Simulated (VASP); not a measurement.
# ZrMo23S47 (a cell with a defect) in VASP: single point with PBE

Aim: the single point of ZrMo23S47 (a cell with a defect) with PBE.

All numbers are computed with VASP 6.6.1; they aren't measurements. Logs are shortened: lines on timing, memory, paths and dates and some standing lists are left out, and cuts for length are marked.

### Step 1. The cell of the first run

The cell holds a defect, 71 atoms: a = 10.816 Å, b = 10.816 Å, c = 12.083 Å, α = 90.00°, β = 90.00°, γ = 120.00°.

### Step 2. Single point, PBE

INCAR

```
PREC = Accurate
ENCUT = 400
EDIFF = 1E-6
ISMEAR = -1
SIGMA = 0.01
LREAL = Auto
LASPH = True
NELM = 120
ALGO = Normal
ISIF = 2
LWAVE = False
LCHARG = False
GGA = PE
NBANDS = 349
GGA_COMPAT = False
```

KPOINTS

```
Automatic mesh
0
Gamma
  1 1 1
  0.25 0.25 0.25
```

POSCAR

```
ZrMo23S47
1.0
    9.3669867500      5.4080324300      0.0000000000
   -9.3669868500      5.4080322600      0.0000000000
    0.0000000000      0.0000000000     12.0827026900
Mo S Zr
23 47 1
Direct
    0.0007580233      0.1674353151      0.2500944596
    0.1674689021      0.0013322307      0.2501021566
    0.3340773653      0.3343487404      0.2500707067
   -0.0037561082      0.3298786081      0.7496922859
    0.1335967858      0.1341137062      0.7479682511
    0.3325088842      0.0051688247      0.7499475268
    0.0009342318      0.6676697680      0.2501659668
    0.1676215966      0.5008562892      0.2501879817
    0.3340790180      0.8346122248      0.2500431466
   -0.0004371178      0.8287108382      0.7500402213
    0.1627040069      0.6680826372      0.7490406933
    0.5008116830      0.1680151178      0.2500818797
    0.6672005661      0.0007429137      0.2501894715
    0.8343436834      0.3341962872      0.2502410328
    0.5293297896      0.3333531023      0.7459029020
    0.6659430677      0.1629075514      0.7495059866
    0.8257329646     -0.0014899414      0.7500124958
    0.5004879024      0.6673436880      0.2502014721
    0.6673884960      0.5008230794      0.2500609406
    0.8337923828      0.8339955342      0.2502325910
    0.5019324318      0.8379197670      0.7491185732
    0.6690592111      0.6665463361      0.7487616167
    0.8388955587      0.5049519829      0.7491580512
   -0.0108923144      0.1634357835      0.6164146542
    0.1632511240     -0.0041853250      0.6156727672
    0.0007425845      0.3338878157      0.3801233149
    0.1675851496      0.1679594411      0.3805540960
    0.3340609130      0.0012713956      0.3800479179
   -0.0114984655      0.1626987473      0.8836373181
    0.1607933052     -0.0076514723      0.8846483501
    0.3315209041      0.3143665048      0.8066196984
    0.0008355657      0.3341254539      0.1200324991
    0.1676446874      0.1679990152      0.1195853310
    0.3341039761      0.0013520375      0.1199445221
    0.0012963214      0.6685219832      0.6169270395
    0.1538816003      0.4992746318      0.6119636632
    0.3324873984      0.8364960025      0.6214684076
    0.0006121100      0.8342449660      0.3801804214
    0.1676249664      0.6678245565      0.3801354811
    0.3339815168      0.5003809141      0.3805653518
    0.0013016817      0.6670623046      0.8828370004
    0.1602792738      0.4999636392      0.8828338554
    0.3326379248      0.8357844587      0.8778028618
    0.0004799320      0.8342454881      0.1202936162
    0.1676249210      0.6676298915      0.1200745427
    0.3340469850      0.5005732107      0.1196741356
    0.5022670174      0.1649068715      0.6147915901
    0.6640470594     -0.0002684955      0.6172954174
    0.8324569219      0.3331139466      0.6205733264
    0.5004873344      0.3344557092      0.3805259566
    0.6674331809      0.1676063805      0.3801531096
    0.8337735328      0.0005339641      0.3802578875
    0.5047025993      0.1664516653      0.8834564810
    0.6630468613     -0.0011593734      0.8826378728
    0.8328305902      0.3336979280      0.8789622051
    0.5004441351      0.3344452846      0.1195824343
    0.6675893410      0.1677052115      0.1202451999
    0.8336750662      0.0004024025      0.1201650026
    0.5113130796      0.6786280309      0.6120410466
    0.6762758277      0.5073572531      0.6154983029
    0.8337904662      0.8340608751      0.6214194119
    0.5003374725      0.8341981900      0.3801487232
    0.6673532625      0.6673194131      0.3801494680
    0.8343021902      0.5008819417      0.3801616342
    0.5054192010      0.6724637346      0.8825541167
    0.6754082030      0.5057247079      0.8818012222
    0.8321248462      0.8322488901      0.8796200050
    0.5003962587      0.8340770891      0.1200973853
    0.6671727114      0.6673808822      0.1200200019
    0.8343392431      0.5007274709      0.1202084531
    0.3327149533      0.5145327559      0.7420356381
```

Potentials or basis: VASP PAW PBE potentials, release 64 (Mo_sv, S, Zr_sv).

Run with:

```console
$ cat potpaw_PBE.64/Mo_sv/POTCAR potpaw_PBE.64/S/POTCAR potpaw_PBE.64/Zr_sv/POTCAR > POTCAR
$ mpirun -np 1 vasp_std > vasp.out
```

OUTCAR:

```text
PREC = Accurate
   ENCUT = 400
   EDIFF = 1E-6
   ISMEAR = -1
   LREAL = Auto
   LASPH = True
   NELM = 120
   ISIF = 2
   GGA = PE

 ion  position               nearest neighbor table
   1  0.001  0.167  0.250-  26 2.39  32 2.39  58 2.39  27 2.39  33 2.39  52 2.39   2 3.12  14 3.12
                             3 3.12   8 3.12  20 3.12  13 3.12
   2  0.167  0.001  0.250-  28 2.39  34 2.39  44 2.39  27 2.39  38 2.39  33 2.39   1 3.12   3 3.12
                             9 3.12  12 3.12   7 3.13  20 3.13
   3  0.334  0.334  0.250-  40 2.39  46 2.39  56 2.39  50 2.39  33 2.39  27 2.39   8 3.12  18 3.12
                             2 3.12  12 3.12  19 3.12   1 3.12
   4  0.996  0.330  0.750-  49 2.37  55 2.37  24 2.39  29 2.40  42 2.42  36 2.43  16 3.09  17 3.10
                            23 3.12   5 3.14  71 3.16  11 3.17
   5  0.134  0.134  0.748-  31 2.17  25 2.32  24 2.36  30 2.37  29 2.39  10 2.87  17 2.89   6 3.09
                             4 3.14  71 3.57
   6  0.333  0.005  0.750-  37 2.40  43 2.40  25 2.41  47 2.42  30 2.42  53 2.42   5 3.09  15 3.09
                            10 3.12  16 3.12  21 3.15  11 3.16
   7  0.001  0.668  0.250-  39 2.39  44 2.39  64 2.39  70 2.39  38 2.39  45 2.39   9 3.12  20 3.12
                            14 3.12   8 3.12  19 3.12   2 3.13
   8  0.168  0.501  0.250-  26 2.39  45 2.39  32 2.39  39 2.39  40 2.39  46 2.39  18 3.12   3 3.12
                            14 3.12   1 3.12   7 3.12   9 3.13
   9  0.334  0.835  0.250-  68 2.39  62 2.39  28 2.39  45 2.39  39 2.39  34 2.39  13 3.12   7 3.12
[... 74 lines left out ...]
  69  0.667  0.667  0.120-  19 2.39  20 2.39  18 2.39
  70  0.834  0.501  0.120-  14 2.39   7 2.39  19 2.39
  71  0.333  0.515  0.742-  31 2.30  36 2.43  59 2.43  65 2.47  42 2.47  21 3.03  11 3.03  22 3.16
                             4 3.16  15 3.54   5 3.57

  LATTYP: Found a hexagonal cell.
 ALAT       =    10.8160646974
 C/A-ratio  =     1.1171071021

  Lattice vectors:

 A1 = (   9.3669867500,   5.4080324300,   0.0000000000)
 A2 = (  -9.3669868500,   5.4080322600,   0.0000000000)
 A3 = (   0.0000000000,   0.0000000000,  12.0827026900)

Analysis of symmetry for initial positions (statically):
=====================================================================
 Subroutine PRICEL returns:
 Original cell was already a primitive cell.

 Routine SETGRP: Setting up the symmetry group for a
 hexagonal supercell.

 Subroutine GETGRP returns: Found  1 space group operations
 (whereof  1 operations were pure point group operations)
 out of a pool of 24 trial point group operations.

The static configuration has the point symmetry C_1 .

Analysis of symmetry for dynamics (positions and initial velocities):
=====================================================================
 Subroutine PRICEL returns:
 Original cell was already a primitive cell.

 Routine SETGRP: Setting up the symmetry group for a
 hexagonal supercell.

 Subroutine GETGRP returns: Found  1 space group operations
 (whereof  1 operations were pure point group operations)
 out of a pool of 24 trial point group operations.

The dynamic configuration has the point symmetry C_1 .

 Subroutine INISYM returns: Found  1 space group operations
 (whereof  1 operations are pure point group operations),
 and found     1 'primitive' translations

----------------------------------------------------------------------------------------

                                     Primitive cell

  volume of cell :    1224.1462

  direct lattice vectors                    reciprocal lattice vectors
     9.366986750  5.408032430  0.000000000     0.053378958  0.092455069  0.000000000
    -9.366986850  5.408032260  0.000000000    -0.053378959  0.092455068  0.000000000
     0.000000000  0.000000000 12.082702690     0.000000000  0.000000000  0.082762940

  length of vectors
    10.816064697 10.816064699 12.082702690     0.106757917  0.106757917  0.082762940

  position of ions in fractional coordinates (direct lattice)
[... 162 lines left out ...]
     0.106757917  0.106757917  0.082762940

  Shift w.r.t. Gamma in fractional coordinates (k-lattice)
     0.250000000  0.250000000  0.250000000

 Subroutine IBZKPT returns following result:
 ===========================================

 Found      6 irreducible k-points:

 Following reciprocal coordinates:
            Coordinates               Weight
  0.250000  0.250000  0.250000      2.000000
 -0.250000  0.500000  0.250000      2.000000
  0.500000  0.250000  0.250000      2.000000
 -0.250000 -0.250000  0.250000      2.000000
  0.250000  0.500000  0.250000      2.000000
  0.500000 -0.250000  0.250000      2.000000
   k-points           NKPTS =      6   k-points in BZ     NKDIM =      6   number of bands    NBANDS=    349
   number of dos      NEDOS =    301   number of ions     NIONS =     71
   total plane-waves  NPLWV = 414720
   dimension x,y,z NGX =    72 NGY =   72 NGZ =   80
   dimension x,y,z NGXF=   144 NGYF=  144 NGZF=  160
   ions per type =              23  47   1
   NGX,Y,Z   is equivalent  to a cutoff of  11.07, 11.07, 11.01 a.u.
   NGXF,Y,Z  is equivalent  to a cutoff of  22.13, 22.13, 22.01 a.u.
 SYSTEM =  unknown system
   PREC   = accura    normal or accurate (medium, high low for compatibility)
   ISTART =      0    job   : 0-new  1-cont  2-samecut
   ICHARG =      2    charge: 1-file 2-atom 10-const
   ISPIN  =      1    spin polarized calculation?
   LNONCOLLINEAR =      F non collinear calculations
   LSORBIT =      F    spin-orbit coupling
   LASPH  =      T    aspherical Exc in radial PAW
   ENCUT  =  400.0 eV  29.40 Ry    5.42 a.u.  17.64 17.64 19.70*2*pi/ulx,y,z
   NELM   =    120;   NELMIN=  2; NELMDL= -5     # of ELM steps
   EDIFF  = 0.1E-05   stopping-criterion for ELM
   LREAL  =      T    real-space projection
   EDIFFG = 0.1E-04   stopping-criterion for IOM
   NSW    =      0    number of steps for IOM
   IBRION =     -1    ionic relax: 0-MD 1-quasi-New 2-CG
   NFREE  =      0    steps in history (QN), initial steepest desc. (CG)
   ISIF   =      2    stress and relaxation
   ISYM   =      2    0-nonsym 1-usesym 2-fastsym
   POTIM  = 0.5000    time-step for ionic-motion
   TEBEG  =    0.0;   TEEND  =   0.0 temperature during run
   PSTRESS=    0.0 pullay stress
   NELECT =     616.0000    total number of electrons
   NUPDOWN=      -1.0000    fix difference up-down
   EMIN   =  10.00;   EMAX   =-10.00  energy-range for DOS
   EFERMI =   0.00;   METHOD = LEGACY
   ISMEAR =    -1;   SIGMA  =   0.01  broadening in eV -4-tet -1-fermi 0-gaus
   EFERMI_NEDOS =   21; number of points for ismear=-14 and -15
   IALGO  =     38    algorithm
   IMIX   =      4    mixing-type and parameters
     AMIX     =   0.40;   BMIX     =  1.00
     AMIX_MAG =   1.60;   BMIX_MAG =  1.00
  volume/ion in A,a.u.               =      17.24       116.35
  Fermi-wavevector in a.u.,A,eV,Ry     =   1.302139  2.460686 23.069572  1.695566
  Thomas-Fermi vector in A             =   2.433227
   LORBIT       =      0    0 simple, 1 ext, 2 COOP (PROOUT), +10 PAW based schemes
   GGA     = PE    functional components
   LHFCALC =     F    Hartree Fock is set to
   AEXX    =    0.0000 exact exchange contribution
   IVDW    =     0    specifies the selected vdW correction
   LEPSILON=     F    determine dielectric tensor
   LRPA    =     F    only Hartree local field effects (RPA)
 non-spin polarized calculation
  energy-cutoff  :      400.00
  volume of cell :     1224.15
 maximum number of plane-waves:     22241
 NGX is ok and might be reduce to    72
   NGX = 35   NGY = 35   NGZ = 39

 number of electron     616.0000071 magnetization

 Free energy of the ion-electron system (eV)
  ---------------------------------------------------
  ext. energy  EPLUGINS =         0.00000000
  ---------------------------------------------------
  free energy    TOTEN  =      -512.47996743 eV

  energy without entropy =     -512.47996743  energy(sigma->0) =     -512.47996743

 E-fermi :   7.9808     XC(G=0): -11.0135

 val. band max:        7.6619172970   @ k =   0.2500   0.5000   0.2500
 cond. band min:       8.2160155912   @ k =   0.5000  -0.2500   0.2500
 fundamental gap:      0.5540982943
 Fermi energy:         7.9808257211

 k-point     1 :       0.2500    0.2500    0.2500
  band No.  band energies     occupation
      1     -53.4884      2.00000
      2     -53.4721      2.00000
      3     -53.4647      2.00000
      4     -53.4623      2.00000
      5     -53.4468      2.00000
      6     -53.4444      2.00000
[... 1927 lines left out ...]
    319       9.5134      0.00000
    320       9.5655      0.00000
 [bands above 320 left out]

------------------------ aborting loop because EDIFF is reached ----------------------------------------

  FORCE on cell =-STRESS in cart. coord.  units (eV):
  Direction    XX          YY          ZZ          XY          YZ          ZX
  --------------------------------------------------------------------------------------
  -------------------------------------------------------------------------------------
  Total       64.8319181     68.0923344     32.1132401      2.6802940      0.2155211     -0.4640101
  in kB       84.8528004     89.1200727     42.0301980      3.5080013      0.2820766     -0.6073021
  external PRESSURE =      72.0010237 kB  Pullay stress =       0.0000000 kB

 VOLUME and BASIS-vectors are now :
 -----------------------------------------------------------------------------
  energy-cutoff  :      400.00
  volume of cell :     1224.15
      direct lattice vectors                 reciprocal lattice vectors
     9.366986750  5.408032430  0.000000000     0.053378958  0.092455069  0.000000000
    -9.366986850  5.408032260  0.000000000    -0.053378959  0.092455068  0.000000000
     0.000000000  0.000000000 12.082702690     0.000000000  0.000000000  0.082762940

 POSITION                                       TOTAL-FORCE (eV/Angst)
 -----------------------------------------------------------------------------------
     -1.56126      0.90960      3.02182        -0.000456     -0.015799     -0.009030
      1.55620      0.91288      3.02191        -0.005286     -0.018390     -0.004589
     -0.00254      3.61487      3.02153        -0.006777     -0.007857      0.007587
      6.24183      7.17171      9.05831         0.023763      0.100743     -0.094919
     -0.00484      1.44779      9.03748         0.304250      0.625702     -0.369513
      3.06619      1.82617      9.06139         0.036467      0.031906     -0.092815
[... 63 lines left out ...]
      3.12494      7.22008      1.45244        -0.007763      0.005717      0.004368
     -1.70308      4.58194      8.96580        -0.026235     -0.003396     -0.279844
 -----------------------------------------------------------------------------------
    total drift:                               -0.004931      0.019011      0.001798

  FREE ENERGIE OF THE ION-ELECTRON SYSTEM (eV)
  ---------------------------------------------------
  free  energy   TOTEN  =      -512.4799674253 eV

  energy  without entropy=     -512.4799674253  energy(sigma->0) =     -512.47996743
```

Wall time 84 min (1 thread of Intel Xeon 6975P-C (Granite Rapids), shared host); peak memory 1.5 GiB.

What came out:

- Free energy: -512.4800 eV
- Pressure: 7.2 GPa
- Largest force: 2.682 eV/Å
- Band gap on the k mesh: 0.55 eV

Forces on the atoms (eV/Å):
```
Mo   0.000 -0.016 -0.009
Mo  -0.005 -0.018 -0.005
Mo  -0.007 -0.008  0.008
Mo   0.024  0.101 -0.095
Mo   0.304  0.626 -0.370
Mo   0.036  0.032 -0.093
Mo   0.005 -0.013  0.006
Mo   0.000 -0.016 -0.001
Mo   0.002 -0.020 -0.006
Mo  -0.049  0.024 -0.038
Mo   0.028 -0.024 -0.025
Mo  -0.007 -0.021 -0.002
Mo  -0.002 -0.009  0.007
Mo  -0.008 -0.010 -0.002
Mo  -0.216 -0.528 -0.326
Mo   0.008 -0.031 -0.047
Mo   0.089  0.147  0.001
Mo   0.007 -0.011  0.002
Mo  -0.002 -0.012  0.003
Mo   0.002 -0.008  0.002
Mo   0.061  0.060 -0.037
Mo  -0.057 -0.092  0.059
Mo  -0.050 -0.086 -0.037
S    0.050  0.002  0.031
S    0.119 -0.073 -0.102
S   -0.003  0.001 -0.021
S    0.001  0.013 -0.016
S    0.010 -0.002 -0.028
S    0.247  0.081 -0.244
S   -0.086  0.031 -0.139
S   -0.683  0.416  2.560
S    0.002  0.007  0.003
S   -0.001  0.006  0.002
S   -0.001  0.003  0.003
S    0.027 -0.060  0.059
S   -0.105 -0.030 -0.065
S    0.030 -0.034  0.025
S    0.001  0.004 -0.021
S    0.000  0.014 -0.018
S    0.001  0.008 -0.020
S    0.007 -0.075 -0.062
S    0.049  0.026 -0.041
S   -0.001 -0.033 -0.020
S    0.007 -0.004  0.011
S   -0.002  0.007  0.011
S   -0.008  0.006  0.006
S    0.046 -0.089 -0.047
S    0.036  0.020  0.046
S    0.021 -0.060  0.053
S   -0.002  0.002 -0.025
S    0.003  0.007 -0.013
S   -0.006  0.007 -0.018
S   -0.032 -0.003 -0.130
S    0.042  0.038 -0.027
S    0.047 -0.065  0.013
S    0.000  0.005  0.004
S    0.004  0.006  0.010
S   -0.006  0.006  0.016
S   -0.016  0.105 -0.123
S    0.006 -0.056 -0.014
S    0.044  0.013 -0.037
S   -0.006  0.003 -0.017
S    0.002  0.000 -0.022
S    0.000  0.000 -0.010
S   -0.015 -0.061 -0.035
S    0.010 -0.256 -0.186
S    0.023  0.000 -0.080
S    0.003  0.002  0.006
S    0.002 -0.001  0.001
S   -0.008  0.006  0.004
Zr  -0.026 -0.003 -0.280
```
